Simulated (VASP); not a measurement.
# LiLa4Ga3O12 (a cell with a defect) in VASP: notebook

LiLa4Ga3O12 (a cell with a defect) is run at these levels: PBEsol; tasks: single point.

Program: VASP 6.6.1. These are calculated values, not measurements. Logs are shortened: lines on timing, memory, paths and dates and some standing lists are left out, and cuts for length are marked.

## Step 1: The cell of the first run

The cell holds a defect, 40 atoms: a = 7.729 Å, b = 7.729 Å, c = 7.729 Å, α = 90.00°, β = 90.00°, γ = 90.00°.

## Step 2: Single point, PBEsol, collinear spin

INCAR

```
ALGO = Normal
EDIFF = 1E-6
ENCUT = 650
GGA = PS
GGA_COMPAT = False
ISIF = 2
ISMEAR = -1
ISPIN = 2
ISYM = -1
LASPH = True
LCHARG = False
LMAXMIX = 6
LORBIT = 11
LREAL = Auto
LWAVE = False
MAGMOM = 0 0 0 0 0 0 0 0 0.333 0.333 0 0 0 0 0 0 0.333 0.333 0 0 0 0 0 0 0.333 0.333 0 0 0.333 0.333 0 0 0.333 0.333 0.333 0.333 0 0 0 0
NBANDS = 188
NELM = 200
PREC = Accurate
SIGMA = 0.05
```

KPOINTS

```
explicit points
1
Reciprocal
  0.25000000   0.25000000   0.25000000 1
```

POSCAR

```
LiLa4Ga3O12
1.0
    7.7293080000      0.0000000000      0.0000000000
    0.0000000000      7.7293080000      0.0000000000
    0.0000000000      0.0000000000      7.7293080000
La Li Ga O
8 2 6 24
Direct
    0.0045830000      0.9951510000      0.9812930000
    0.0037450000      0.9910310000      0.4884400000
    0.0103020000      0.4741120000      0.9880600000
    0.0091080000      0.4812850000      0.4823450000
    0.4899820000      0.0182540000      0.0169440000
    0.4888070000      0.0254790000      0.5112320000
    0.4953540000      0.5085000000      0.0108140000
    0.4945170000      0.5044170000      0.5179480000
    0.2495590000      0.2497770000      0.2496320000
    0.2495260000      0.2497840000      0.7496230000
    0.2495670000      0.7497870000      0.2496490000
    0.2495440000      0.7497850000      0.7496460000
    0.7495610000      0.2497830000      0.2496420000
    0.7495530000      0.2498000000      0.7496490000
    0.7495520000      0.7497870000      0.2496360000
    0.7495410000      0.7497870000      0.7496400000
    0.2148490000      0.2236020000      0.0017540000
    0.2841610000      0.2760400000      0.4974960000
    0.2910420000      0.7740720000      0.9998000000
    0.2080500000      0.7254890000      0.4994920000
    0.7838240000      0.2192610000      0.9986610000
    0.7152820000      0.2803120000      0.5006290000
    0.7025600000      0.7827790000      0.9998160000
    0.7965630000      0.7168140000      0.4994640000
    0.9937560000      0.2176550000      0.2804090000
    0.9945920000      0.2845740000      0.7217580000
    0.9985240000      0.7985120000      0.2177400000
    0.9980630000      0.7187060000      0.7970050000
    0.5053640000      0.2818980000      0.2189100000
    0.5044980000      0.2150230000      0.7775550000
    0.5005900000      0.7010590000      0.2815060000
    0.5010230000      0.7808960000      0.7022820000
    0.2894790000      0.9932540000      0.2746820000
    0.2145060000      0.9944400000      0.7274110000
    0.2095960000      0.5063220000      0.2246270000
    0.2845730000      0.5051400000      0.7718580000
    0.7047500000      0.9979760000      0.2833930000
    0.7900600000      0.9977380000      0.7188810000
    0.7943630000      0.5015920000      0.2159080000
    0.7090280000      0.5018500000      0.7803830000
```

Potentials or basis: VASP PAW PBE potentials, release 64 (La, Li_sv, Ga_d, O).

Launch:

```bash
$ cat potpaw_PBE.64/La/POTCAR potpaw_PBE.64/Li_sv/POTCAR potpaw_PBE.64/Ga_d/POTCAR potpaw_PBE.64/O/POTCAR > POTCAR
$ mpirun -np 1 vasp_std > vasp.out
```

OUTCAR:

```text
EDIFF = 1E-6
   ENCUT = 650
   GGA = PS
   ISIF = 2
   ISMEAR = -1
   ISPIN = 2
   ISYM = -1
   LASPH = True
   LORBIT = 11
   LREAL = Auto
   NELM = 200
   PREC = Accurate

 ion  position               nearest neighbor table
   1  0.005  0.995  0.981-  27 2.38  17 2.41  21 2.44  34 2.55  28 2.57  38 2.62  19 2.80  12 3.22
                            16 3.27
   2  0.004  0.991  0.488-  25 2.38  38 2.43  34 2.46  27 2.57  20 2.59  24 2.66  33 2.76  37 2.80
                            11 3.24  15 3.28
   3  0.010  0.474  0.988-  28 2.40  35 2.40  39 2.44  17 2.50  26 2.53  21 2.64  36 2.71  10 3.13
                            14 3.23
   4  0.009  0.481  0.482-  26 2.40  20 2.44  24 2.46  35 2.53  25 2.57  39 2.65  18 2.66  22 2.76
                            13 3.23
   5  0.490  0.018  0.017-  30 2.40  19 2.44  23 2.46  33 2.53  29 2.57  37 2.65  17 2.66  21 2.76
                            13 3.23
   6  0.489  0.025  0.511-  32 2.40  33 2.40  37 2.44  18 2.50  30 2.53  22 2.64  34 2.71  10 3.13
                            14 3.23
   7  0.495  0.508  0.011-  29 2.38  40 2.43  36 2.46  31 2.57  19 2.59  23 2.66  35 2.76  39 2.80
                            11 3.24  15 3.28
   8  0.495  0.504  0.518-  31 2.38  18 2.41  22 2.44  36 2.55  32 2.57  40 2.62  20 2.80  12 3.22
                            16 3.27
   9  0.250  0.250  0.250-  18 1.95  17 1.95  29 2.01  25 2.01  33 2.02  35 2.02
  10  0.250  0.250  0.750-  18 1.98  17 1.98  34 2.00  36 2.00  26 2.00  30 2.00   6 3.13   3 3.13

  11  0.250  0.750  0.250-  33 1.92  35 1.92  19 1.97  20 1.97  31 1.99  27 1.99   2 3.24   7 3.24

  12  0.250  0.750  0.750-  36 1.92  34 1.92  19 1.97  20 1.97  28 1.99  32 1.99   1 3.22   8 3.22
[... 19 lines left out ...]
  27  0.999  0.799  0.218-  15 1.98  11 1.99   1 2.38   2 2.57
  28  0.998  0.719  0.797-  16 1.97  12 1.99   3 2.40   1 2.57
  29  0.505  0.282  0.219-  13 1.92   9 2.01   7 2.38   5 2.57
  30  0.504  0.215  0.778-  14 1.93  10 2.00   5 2.40   6 2.53
  31  0.501  0.701  0.282-  15 1.98  11 1.99   8 2.38   7 2.57
  32  0.501  0.781  0.702-  16 1.97  12 1.99   6 2.40   8 2.57
  33  0.289  0.993  0.275-  11 1.92   9 2.02   6 2.40   5 2.53   2 2.76
  34  0.215  0.994  0.727-  12 1.92  10 2.00   2 2.46   1 2.55   6 2.71
  35  0.210  0.506  0.225-  11 1.92   9 2.02   3 2.40   4 2.53   7 2.76
  36  0.285  0.505  0.772-  12 1.92  10 2.00   7 2.46   8 2.55   3 2.71
  37  0.705  0.998  0.283-  15 1.97  13 1.99   6 2.44   5 2.65   2 2.80
  38  0.790  0.998  0.719-  16 1.96  14 1.99   2 2.43   1 2.62
  39  0.794  0.502  0.216-  15 1.97  13 1.99   3 2.44   4 2.65   7 2.80
  40  0.709  0.502  0.780-  16 1.96  14 1.99   7 2.43   8 2.62

IMPORTANT INFORMATION: All symmetrisations will be switched off!
NOSYMM: (Re-)initialisation of all symmetry stuff for point group C_1.

----------------------------------------------------------------------------------------

                                     Primitive cell

  volume of cell :     461.7659
[... 176 lines left out ...]
 Fermi energy:         6.2304404268

 spin component 1

 k-point     1 :       0.2500    0.2500    0.2500
  band No.  band energies     occupation
      1     -35.1119      1.00000
      2     -35.0736      1.00000
      3     -23.5624      1.00000
      4     -23.5417      1.00000
      5     -23.4754      1.00000
      6     -23.4618      1.00000
[... 162 lines left out ...]
    169      11.3390      0.00000
    170      11.3727      0.00000
 Fermi energy:         6.2304404268

 spin component 2

 k-point     1 :       0.2500    0.2500    0.2500
  band No.  band energies     occupation
      1     -35.1115      1.00000
      2     -35.0753      1.00000
      3     -23.5587      1.00000
      4     -23.5379      1.00000
      5     -23.4737      1.00000
      6     -23.4596      1.00000
[... 162 lines left out ...]
    169      11.3418      0.00000
    170      11.3762      0.00000
 [bands above 170 left out]

------------------------ aborting loop because EDIFF is reached ----------------------------------------

  FORCE on cell =-STRESS in cart. coord.  units (eV):
  Direction    XX          YY          ZZ          XY          YZ          ZX
  --------------------------------------------------------------------------------------
  -------------------------------------------------------------------------------------
  Total        3.5990930      6.6251841      4.8996589      1.4712139      0.0464197      2.7043454
  in kB       12.4876813     22.9872327     17.0002217      5.1046334      0.1610612      9.3831984
  external PRESSURE =      17.4917119 kB  Pullay stress =       0.0000000 kB

 VOLUME and BASIS-vectors are now :
 -----------------------------------------------------------------------------
  energy-cutoff  :      650.00
  volume of cell :      461.77
      direct lattice vectors                 reciprocal lattice vectors
     7.729308000  0.000000000  0.000000000     0.129377688  0.000000000  0.000000000
     0.000000000  7.729308000  0.000000000     0.000000000  0.129377688  0.000000000
     0.000000000  0.000000000  7.729308000     0.000000000  0.000000000  0.129377688

 POSITION                                       TOTAL-FORCE (eV/Angst)
 -----------------------------------------------------------------------------------
      0.03542      7.69183      7.58472         0.016304      0.005389     -0.014825
      0.02895      7.65998      3.77530         0.038113     -0.011019      0.008676
      0.07963      3.66456      7.63702         0.025937     -0.004544      0.000234
      0.07040      3.72000      3.72819         0.012297      0.005498      0.001937
      3.78722      0.14109      0.13097        -0.010524     -0.004162     -0.001850
      3.77814      0.19694      3.95147        -0.026719      0.007077      0.000741
[... 32 lines left out ...]
      6.13988      3.87696      1.66882         0.000635     -0.027947     -0.004703
      5.48030      3.87895      6.03182        -0.030258     -0.002243      0.006745
 -----------------------------------------------------------------------------------
    total drift:                               -0.009873     -0.006488     -0.014601

  FREE ENERGIE OF THE ION-ELECTRON SYSTEM (eV)
  ---------------------------------------------------
  free  energy   TOTEN  =      -295.4347507753 eV

  energy  without entropy=     -295.3170647786  energy(sigma->0) =     -295.37590778

 total charge

# of ion       s       p       d       f       tot
--------------------------------------------------
    1        2.029   5.685   0.619   0.229   8.563
    2        2.027   5.682   0.603   0.223   8.536
    3        2.030   5.685   0.620   0.232   8.567
    4        2.029   5.684   0.606   0.226   8.544
    5        2.029   5.684   0.606   0.226   8.544
    6        2.030   5.685   0.620   0.232   8.566
[... 32 lines left out ...]
   39        1.552   3.461   0.000   0.000   5.013
   40        1.553   3.464   0.000   0.000   5.018
--------------------------------------------------
tot         61.738 132.969  66.733   1.820 263.261

 magnetization (x)

# of ion       s       p       d       f       tot
--------------------------------------------------
    1       -0.001   0.006  -0.008  -0.002  -0.005
    2       -0.001   0.008  -0.004  -0.001   0.001
    3       -0.001   0.008  -0.009  -0.003  -0.005
    4       -0.001   0.008  -0.007  -0.002  -0.003
    5       -0.001   0.008  -0.007  -0.002  -0.003
    6       -0.001   0.008  -0.009  -0.003  -0.005
[... 32 lines left out ...]
   39        0.001   0.060   0.000   0.000   0.061
   40        0.001   0.070   0.000   0.000   0.071
--------------------------------------------------
tot          0.009   3.372   0.006  -0.019   3.368
```

OSZICAR:

```text
N       E                     dE             d eps       ncg     rms          rms(c)
DAV:   1     0.629859307491E+04    0.62986E+04   -0.12234E+05   800   0.335E+03
DAV:   2     0.244762713748E+04   -0.38510E+04   -0.35694E+04   752   0.101E+03
[... 17 lines left out ...]
DAV:  20    -0.295434701531E+03   -0.56853E-04   -0.26443E-04  1376   0.894E-02    0.321E-02
DAV:  21    -0.295434733306E+03   -0.31775E-04   -0.18221E-04  1488   0.491E-02    0.192E-02
DAV:  22    -0.295434745237E+03   -0.11931E-04   -0.63375E-05  1440   0.308E-02    0.127E-02
DAV:  23    -0.295434748032E+03   -0.27953E-05   -0.22120E-05  1192   0.304E-02    0.846E-03
DAV:  24    -0.295434750008E+03   -0.19761E-05   -0.12568E-05  1032   0.169E-02    0.570E-03
DAV:  25    -0.295434750775E+03   -0.76722E-06   -0.49882E-06   648   0.127E-02
   1 F= -.29543475E+03 E0= -.29537591E+03  d E =-.117686E+00  mag=     3.9060
```

stdout:

```text
POSCAR found type information on POSCAR LaLiGaO
 POSCAR found :  4 types and      40 ions
 scaLAPACK will be used
 -----------------------------------------------------------------------------
|                                                                             |
|                                                                             |
|     You enforced a specific xc type in the INCAR file but a different       |
|     I HOPE YOU KNOW WHAT YOU ARE DOING!                                     |
|                                                                             |
 -----------------------------------------------------------------------------

 LDA part: xc-table for (Slater+PW92), standard interpolation
 POSCAR, INCAR and KPOINTS ok, starting setup
 FFT: planning ... GRIDC
 FFT: planning ... GRID_SOFT
 FFT: planning ... GRID
 WAVECAR not read
 entering main loop
```

Run time: 14 min. Hardware: 1 thread of AMD EPYC 9R14 (Zen 4), shared host; peak memory 0.88 GiB.

Results:

```
Free energy                                           : -295.4348 eV
Pressure                                              : 1.7 GPa
Largest force                                         : 0.062 eV/Å
Net moment                                            : 3.91 μB per cell
Site moments                                          : La -0.01, +0.00, -0.00 (each value once); Li -0.00, +0.00; Ga +0.00, +0.01, -0.00 (each value once); O +0.44, +0.08, +0.06, +0.19, +0.17, +0.07 (each value once) μB
Valence electrons inside the program's atomic spheres : La 8.56, 8.54, 8.57 (each value once); Li 2.11; Ga 11.81, 11.82, 11.73, 11.74 (each value once); O 4.91, 5.02, 5.01, 4.98 (each value once)
```

Forces on the atoms (eV/Å):
```
La   0.016  0.005 -0.015
La   0.038 -0.011  0.009
La   0.026 -0.005  0.000
La   0.012  0.005  0.002
La  -0.011 -0.004 -0.002
La  -0.027  0.007  0.001
La  -0.038  0.010 -0.007
La  -0.017 -0.006  0.017
Li  -0.001  0.000 -0.002
Li   0.001  0.000 -0.002
Ga  -0.002  0.001  0.000
Ga  -0.001  0.001 -0.002
Ga  -0.002  0.000  0.000
Ga  -0.003 -0.001 -0.001
Ga   0.000  0.000  0.000
Ga  -0.001  0.001  0.000
O    0.016 -0.027 -0.003
O   -0.012  0.025  0.006
O    0.022  0.023  0.003
O   -0.021 -0.022 -0.003
O    0.018 -0.011  0.010
O   -0.016  0.012 -0.011
O   -0.012  0.017  0.015
O    0.009 -0.017 -0.015
O    0.013 -0.003  0.010
O    0.045  0.000 -0.021
O   -0.057  0.018  0.004
O   -0.007 -0.016  0.034
O   -0.013  0.004 -0.010
O   -0.044 -0.001  0.021
O    0.055 -0.021 -0.002
O    0.008  0.014 -0.036
O    0.008  0.058  0.019
O    0.001  0.047 -0.021
O   -0.007 -0.058 -0.021
O    0.001 -0.046  0.023
O   -0.001  0.026  0.005
O    0.033  0.004 -0.006
O    0.001 -0.028 -0.005
O   -0.030 -0.002  0.007
```

Stress tensor (GPa, compression positive):
```
1.25 0.51 0.94
0.51 2.30 0.02
0.94 0.02 1.70
```

Levels at points of the mesh, in eV from the Fermi level:
Spin up:
| k point | band 158 | band 159 | band 160 | band 161 | band 162 | band 163 |
| --- | --- | --- | --- | --- | --- | --- |
| (0.25, 0.25, 0.25) | -0.30 | -0.22 | -0.18 | 4.85 | 4.92 | 5.00 |
Spin down:
```tsv
k point	band 153	band 154	band 155	band 156	band 157	band 158	band 159	band 160
(0.25, 0.25, 0.25)	-0.28	-0.19	-0.15	-0.03	0.03	0.13	0.15	0.24
```

Caveat: a moment this small can come from the mesh or the smearing; the PAW data sets were made with another functional, which shifts forces and pressure a little; spin-orbit coupling is left out, which moves the levels of the heavy elements.

(Continued in part 2 of 2.)
